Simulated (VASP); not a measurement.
# NiH2Cl in VASP: further runs

NiH2Cl is run at these levels: PBE; tasks: single point.

Everything below comes from runs of VASP 6.6.1. Logs are shortened: lines on timing, memory, paths and dates and some standing lists are left out, and cuts for length are marked.

**1. The cell of the first run**

Symmetry: P6/mmm, No. 191, hexagonal system. Conventional cell: a = 3.088 Å, b = 3.088 Å, c = 4.512 Å, α = 90.00°, β = 90.00°, γ = 120.00°. Ni (site symmetry 6/mmm) has 6 H at 1.78 Å and 2 Cl at 2.26 Å within 2.4 Å. H (site symmetry -6m2) has 3 Ni at 1.78 Å and 3 H at 1.78 Å within 2.4 Å. Within 3.1 Å of Cl (site symmetry 6/mmm) lie 2 Ni at 2.26 Å and 12 H at 2.88 Å and 6 Cl at 3.09 Å.

The cell was generated, and may not be a known phase.

**2. Single point, PBE, collinear spin, ferromagnetic start**

File INCAR:

```
SYSTEM = NiH2Cl
PREC     = Accurate       ! precision mode
ENCUT    = 600            ! plane-wave cutoff, eV
EDIFF    = 1E-6           ! SCF threshold, eV
ISMEAR   = 0              ! smearing method
SIGMA    = 0.1            ! smearing width, eV
LREAL    = .False.        ! projectors in reciprocal space
LASPH    = .True.         ! aspherical terms in the spheres
NELM     = 200            ! most SCF steps
ALGO     = Normal         ! electronic algorithm
ISIF     = 2              ! what is computed and relaxed
LWAVE    = .False.        ! write WAVECAR
LCHARG   = .False.        ! write CHGCAR
ISPIN    = 2              ! spin polarisation
MAGMOM   = 2 0 0 0        ! initial moments
LORBIT   = 11             ! projections on sites
LMAXMIX  = 4              ! l up to which the mixer works
GGA      = PE             ! functional
NBANDS   = 22             ! bands
GGA_COMPAT= .False.
```

File KPOINTS:

```
Automatic mesh
0
Gamma
  6 6 4
  0 0 0
```

File POSCAR:

```
NiH2Cl
1.0
    3.0881121660      0.0000000000      0.0000000000
   -1.5440560830      2.6743835855      0.0000000000
    0.0000000000      0.0000000000      4.5116605101
Ni H Cl
1 2 1
Direct
    0.0000000000      0.0000000000      0.0000000000
    0.3333333333      0.6666666667      0.0000000000
    0.6666666667      0.3333333333      0.0000000000
    0.0000000000      0.0000000000      0.5000000000
```

Potentials or basis: VASP PAW PBE potentials, release 64 (Ni, H, Cl).

Launch:

```bash
$ cat potpaw_PBE.64/Ni/POTCAR potpaw_PBE.64/H/POTCAR potpaw_PBE.64/Cl/POTCAR > POTCAR
$ mpirun -np 1 vasp_std > vasp.out
```

OUTCAR:

```text
SYSTEM = NiH2Cl
   PREC = Accurate
   ENCUT = 600
   EDIFF = 1E-6
   ISMEAR = 0
   LREAL = .False.
   LASPH = .True.
   NELM = 200
   ISIF = 2
   ISPIN = 2
   LORBIT = 11
   GGA = PE

 ion  position               nearest neighbor table
   1  0.000  0.000  0.000-   2 1.78   3 1.78   3 1.78   2 1.78   3 1.78   2 1.78   4 2.26   4 2.26

   2  0.333  0.667  0.000-   1 1.78   1 1.78   1 1.78
   3  0.667  0.333  0.000-   1 1.78   1 1.78   1 1.78
   4  0.000  0.000  0.500-   1 2.26   1 2.26

  LATTYP: Found a hexagonal cell.
 ALAT       =     3.0881121660
 C/A-ratio  =     1.4609768906

  Lattice vectors:

 A1 = (   3.0881121660,   0.0000000000,   0.0000000000)
 A2 = (  -1.5440560830,   2.6743835855,   0.0000000000)
 A3 = (   0.0000000000,   0.0000000000,   4.5116605101)

Analysis of symmetry for initial positions (statically):
=====================================================================
 Subroutine PRICEL returns:
 Original cell was already a primitive cell.

 Routine SETGRP: Setting up the symmetry group for a
 hexagonal supercell.

 Subroutine GETGRP returns: Found 24 space group operations
 (whereof 24 operations were pure point group operations)
 out of a pool of 24 trial point group operations.

The static configuration has the point symmetry D_6h.

Analysis of symmetry for dynamics (positions and initial velocities):
=====================================================================
 Subroutine PRICEL returns:
 Original cell was already a primitive cell.

 Routine SETGRP: Setting up the symmetry group for a
 hexagonal supercell.

 Subroutine GETGRP returns: Found 24 space group operations
 (whereof 24 operations were pure point group operations)
 out of a pool of 24 trial point group operations.

The dynamic configuration has the point symmetry D_6h.

Analysis of structural, dynamic, and magnetic symmetry:
=====================================================================
 Subroutine PRICEL returns:
 Original cell was already a primitive cell.

 Routine SETGRP: Setting up the symmetry group for a
 hexagonal supercell.

 Subroutine GETGRP returns: Found 24 space group operations
 (whereof 24 operations were pure point group operations)
 out of a pool of 24 trial point group operations.

The overall configuration has the point symmetry D_6h.

 Subroutine INISYM returns: Found 24 space group operations
 (whereof 24 operations are pure point group operations),
 and found     1 'primitive' translations

----------------------------------------------------------------------------------------

                                     Primitive cell

  volume of cell :      37.2609

  direct lattice vectors                    reciprocal lattice vectors
     3.088112166  0.000000000  0.000000000     0.323822435  0.186958970  0.000000000
    -1.544056083  2.674383586  0.000000000     0.000000000  0.373917940  0.000000000
     0.000000000  0.000000000  4.511660510     0.000000000  0.000000000  0.221647883

  length of vectors
     3.088112166  3.088112166  4.511660510     0.373917940  0.373917940  0.221647883

  position of ions in fractional coordinates (direct lattice)
     0.000000000  0.000000000  0.000000000
     0.333333333  0.666666667  0.000000000
     0.666666667  0.333333333  0.000000000
     0.000000000  0.000000000  0.500000000

  ion indices of the primitive-cell ions
   primitive index   ion index
                 1           1
                 2           2
                 3           3
                 4           4

----------------------------------------------------------------------------------------

 KPOINTS: Automatic mesh

Automatic generation of k-mesh.
 Grid dimensions read from file:
 generate k-points for:    6    6    4

 Generating k-lattice:

  Cartesian coordinates                     Fractional coordinates (reciprocal lattice)
     0.053970406  0.031159828  0.000000000     0.166666667  0.000000000  0.000000000
     0.000000000  0.062319657  0.000000000     0.000000000  0.166666667  0.000000000
     0.000000000  0.000000000  0.055411971     0.000000000  0.000000000  0.250000000

  Length of vectors
     0.062319657  0.062319657  0.055411971

  Shift w.r.t. Gamma in fractional coordinates (k-lattice)
     0.000000000  0.000000000  0.000000000

 Subroutine IBZKPT returns following result:
 ===========================================

 Found     21 irreducible k-points:

 Following reciprocal coordinates:
            Coordinates               Weight
  0.000000  0.000000  0.000000      1.000000
  0.166667  0.000000  0.000000      6.000000
  0.333333  0.000000  0.000000      6.000000
  0.500000  0.000000  0.000000      3.000000
  0.166667  0.166667  0.000000      6.000000
  0.333333  0.166667  0.000000     12.000000
[... 13 lines left out ...]
  0.333333  0.166667  0.500000     12.000000
  0.333333  0.333333  0.500000      2.000000
   k-points           NKPTS =     21   k-points in BZ     NKDIM =     21   number of bands    NBANDS=     22
   number of dos      NEDOS =    301   number of ions     NIONS =      4
   total plane-waves  NPLWV =  28224
   dimension x,y,z NGX =    28 NGY =   28 NGZ =   36
   dimension x,y,z NGXF=    56 NGYF=   56 NGZF=   72
   ions per type =               1   2   1
   NGX,Y,Z   is equivalent  to a cutoff of  15.07, 15.07, 13.27 a.u.
   NGXF,Y,Z  is equivalent  to a cutoff of  30.15, 30.15, 26.53 a.u.
 SYSTEM =  NiH2Cl
   PREC   = accura    normal or accurate (medium, high low for compatibility)
   ISTART =      0    job   : 0-new  1-cont  2-samecut
   ICHARG =      2    charge: 1-file 2-atom 10-const
   ISPIN  =      2    spin polarized calculation?
   LNONCOLLINEAR =      F non collinear calculations
   LSORBIT =      F    spin-orbit coupling
   LASPH  =      T    aspherical Exc in radial PAW
   ENCUT  =  600.0 eV  44.10 Ry    6.64 a.u.   6.17  6.17  9.01*2*pi/ulx,y,z
   NELM   =    200;   NELMIN=  2; NELMDL= -5     # of ELM steps
   EDIFF  = 0.1E-05   stopping-criterion for ELM
   LREAL  =      F    real-space projection
   EDIFFG = 0.1E-04   stopping-criterion for IOM
   NSW    =      0    number of steps for IOM
   IBRION =     -1    ionic relax: 0-MD 1-quasi-New 2-CG
   NFREE  =      0    steps in history (QN), initial steepest desc. (CG)
   ISIF   =      2    stress and relaxation
   ISYM   =      2    0-nonsym 1-usesym 2-fastsym
   POTIM  = 0.5000    time-step for ionic-motion
   TEBEG  =    0.0;   TEEND  =   0.0 temperature during run
   PSTRESS=    0.0 pullay stress
   NELECT =      19.0000    total number of electrons
   NUPDOWN=      -1.0000    fix difference up-down
   EMIN   =  10.00;   EMAX   =-10.00  energy-range for DOS
   EFERMI =   0.00;   METHOD = LEGACY
   ISMEAR =     0;   SIGMA  =   0.10  broadening in eV -4-tet -1-fermi 0-gaus
   EFERMI_NEDOS =   21; number of points for ismear=-14 and -15
   IALGO  =     38    algorithm
   IMIX   =      4    mixing-type and parameters
     AMIX     =   0.40;   BMIX     =  1.00
     AMIX_MAG =   1.60;   BMIX_MAG =  1.00
  volume/ion in A,a.u.               =       9.32        62.86
  Fermi-wavevector in a.u.,A,eV,Ry     =   1.307901  2.471575 23.274205  1.710606
  Thomas-Fermi vector in A             =   2.438605
   LORBIT       =     11    0 simple, 1 ext, 2 COOP (PROOUT), +10 PAW based schemes
   GGA     = PE    functional components
   LHFCALC =     F    Hartree Fock is set to
   AEXX    =    0.0000 exact exchange contribution
   IVDW    =     0    specifies the selected vdW correction
   LEPSILON=     F    determine dielectric tensor
   LRPA    =     F    only Hartree local field effects (RPA)
 spin polarized calculation
 Gauss-broadening in eV      SIGMA  =   0.10
  energy-cutoff  :      600.00
  volume of cell :       37.26
 maximum number of plane-waves:      1254
 NGX is ok and might be reduce to    28
   NGX = 13   NGY = 13   NGZ = 19

 number of electron      18.9999997 magnetization       0.0313258

 number of electron      18.9999997 magnetization      -0.0008729

 Free energy of the ion-electron system (eV)
  ---------------------------------------------------
  ext. energy  EPLUGINS =         0.00000000
  ---------------------------------------------------
  free energy    TOTEN  =       -13.75852631 eV

  energy without entropy =      -13.74772176  energy(sigma->0) =      -13.75312403

 E-fermi :   4.7387     XC(G=0): -10.8712

 val. band max:        4.6878117350   @ k =   0.3333   0.0000   0.5000
 cond. band min:       4.7575259606   @ k =   0.3333   0.0000   0.2500
 fundamental gap:      0.0697142256
 Fermi energy:         4.7386970180

 spin component 1

 k-point     1 :       0.0000    0.0000    0.0000
  band No.  band energies     occupation
      1     -11.1791      1.00000
      2      -4.3130      1.00000
      3      -0.3904      1.00000
      4       2.3667      1.00000
      5       2.3667      1.00000
      6       3.2341      1.00000
[... 477 lines left out ...]
      4      -0.5306      1.00000
      5       0.5773      1.00000
      6       0.5773      1.00000
[... 13 lines left out ...]
     20      24.3934      0.00000
     21      25.1944      0.00000
 Fermi energy:         4.7386970180

 spin component 2

 k-point     1 :       0.0000    0.0000    0.0000
  band No.  band energies     occupation
      1     -11.1794      1.00000
      2      -4.3132      1.00000
      3      -0.3906      1.00000
      4       2.3662      1.00000
      5       2.3662      1.00000
      6       3.2338      1.00000
[... 477 lines left out ...]
      4      -0.5307      1.00000
      5       0.5770      1.00000
      6       0.5770      1.00000
[... 13 lines left out ...]
     20      24.3932      0.00000
     21      25.1943      0.00000
 [bands above 21 left out]

------------------------ aborting loop because EDIFF is reached ----------------------------------------

  FORCE on cell =-STRESS in cart. coord.  units (eV):
  Direction    XX          YY          ZZ          XY          YZ          ZX
  --------------------------------------------------------------------------------------
  -------------------------------------------------------------------------------------
  Total        0.2770685      0.2770685      0.0351084      0.0000000      0.0000000      0.0000000
  in kB       11.9136445     11.9136445      1.5096244      0.0000000      0.0000000      0.0000000
  external PRESSURE =       8.4456378 kB  Pullay stress =       0.0000000 kB

 VOLUME and BASIS-vectors are now :
 -----------------------------------------------------------------------------
  energy-cutoff  :      600.00
  volume of cell :       37.26
      direct lattice vectors                 reciprocal lattice vectors
     3.088112166  0.000000000  0.000000000     0.323822435  0.186958970  0.000000000
    -1.544056083  2.674383586  0.000000000     0.000000000  0.373917940  0.000000000
     0.000000000  0.000000000  4.511660510     0.000000000  0.000000000  0.221647883

 POSITION                                       TOTAL-FORCE (eV/Angst)
 -----------------------------------------------------------------------------------
      0.00000      0.00000      0.00000        -0.000000      0.000000      0.000000
     -0.00000      1.78292      0.00000         0.000000      0.000000      0.000000
      1.54406      0.89146      0.00000        -0.000000      0.000000     -0.000000
      0.00000      0.00000      2.25583        -0.000000      0.000000      0.000000
 -----------------------------------------------------------------------------------
    total drift:                               -0.000000      0.000000      0.000000

  FREE ENERGIE OF THE ION-ELECTRON SYSTEM (eV)
  ---------------------------------------------------
  free  energy   TOTEN  =       -13.7585263096 eV

  energy  without entropy=      -13.7477217559  energy(sigma->0) =      -13.75312403

 total charge

# of ion       s       p       d       tot
------------------------------------------
    1        0.395   0.488   8.400   9.284
    2        0.473   0.021   0.000   0.494
    3        0.473   0.021   0.000   0.494
    4        1.603   3.499   0.000   5.102
--------------------------------------------------
tot          2.944   4.029   8.400  15.373

 magnetization (x)

# of ion       s       p       d       tot
------------------------------------------
    1        0.000  -0.000  -0.000  -0.000
    2       -0.000   0.000   0.000  -0.000
    3       -0.000   0.000   0.000  -0.000
    4       -0.000  -0.000   0.000  -0.000
--------------------------------------------------
tot         -0.000  -0.000  -0.000  -0.001
```

It took 85 s on 1 thread of Intel Xeon (Emerald Rapids), shared host; peak memory 0.2 GiB.

Results:

```yaml
Free_energy: -13.7585 eV
Pressure: 0.8 GPa
Net_moment: 0.00 μB per cell
Valence_electrons_inside_the_program's_atomic_spheres: Ni 9.28; H 0.49; Cl 5.10
```

Caveat: the k points lie up to 0.39 Å⁻¹ apart; the moments typed at the start vanished in this run.

**3. Single point, PBE, collinear spin, ferromagnetic start**

This run uses another cell than the first one, of 9.34 Å³/atom.

File INCAR:

```
SYSTEM = NiH2Cl
PREC = Accurate
ENCUT = 600
EDIFF = 1E-6
ISMEAR = 0
SIGMA = 0.15
LREAL = .False.
LASPH = .True.
NELM = 200
ALGO = Normal
ISIF = 2
LWAVE = .False.
LCHARG = .True.
ISPIN = 2
MAGMOM = 2 0 0 0
LORBIT = 11
LMAXMIX = 4
GGA = PE
LELF = .True.
LVHAR = .True.
NBANDS = 22
GGA_COMPAT = .False.
```

File KPOINTS:

```
regular mesh
0
Gamma
  5 5 3
  0 0 0
```

File POSCAR:

```
NiH2Cl
1.0
    3.0928475233     -0.0000000025      0.0000000000
   -1.5464237595      2.6784845264      0.0000000000
    0.0000000000      0.0000000000      4.5090980680
Ni H Cl
1 2 1
Direct
    0.0000000000      0.0000000000      0.5000000000
    0.3333333333      0.6666666667      0.4987142411
    0.6666666667      0.3333333333      0.5012857589
    0.0000000000      0.0000000000      0.0000000000
```

Potentials or basis: VASP PAW PBE potentials, release 64 (Ni, H, Cl).

Launch:

```bash
$ cat potpaw_PBE.64/Ni/POTCAR potpaw_PBE.64/H/POTCAR potpaw_PBE.64/Cl/POTCAR > POTCAR
$ mpirun -np 1 vasp_std > vasp.out
```

Wall time 19 s (1 thread of Intel Xeon 8481C, shared host); peak memory 0.2 GiB.

It converged, with:

* Free energy: -13.9035 eV
* Pressure: -0.1 GPa
* Largest force: 0.011 eV/Å
* Net moment: 0.00 μB per cell
* Valence electrons inside the program's atomic spheres: Ni 9.29; H 0.49; Cl 5.09

Forces in eV/Å, atoms in the order of the input:
```
Ni   0.000  0.000  0.000
H    0.000  0.000  0.011
H    0.000  0.000 -0.011
Cl   0.000  0.000  0.000
```

Stress tensor (GPa, compression positive):
```
-0.15  0.00  0.00
 0.00 -0.15  0.00
 0.00  0.00  0.11
```

Levels at points of the mesh, in eV from the Fermi level:
Spin up:
```
           k point  band 7  band 8  band 9  band 10  band 11  band 12  band 13  band 14
(0.00, 0.00, 0.00)   -1.40   -0.97   -0.33    -0.33     4.13     9.22     9.54    12.84
```
Spin down:
| k point | band 6 | band 7 | band 8 | band 9 | band 10 | band 11 | band 12 | band 13 | band 14 | band 15 |
| --- | --- | --- | --- | --- | --- | --- | --- | --- | --- | --- |
| (0.00, 0.00, 0.00) | -1.40 | -1.40 | -0.97 | -0.33 | -0.33 | 4.13 | 9.22 | 9.54 | 12.84 | 12.84 |

Caveat: the k points lie up to 0.47 Å⁻¹ apart; the moments typed at the start vanished in this run. With open d or f shells a metallic result of PBE can be an artefact of self-interaction; +U or a hybrid may open a gap.
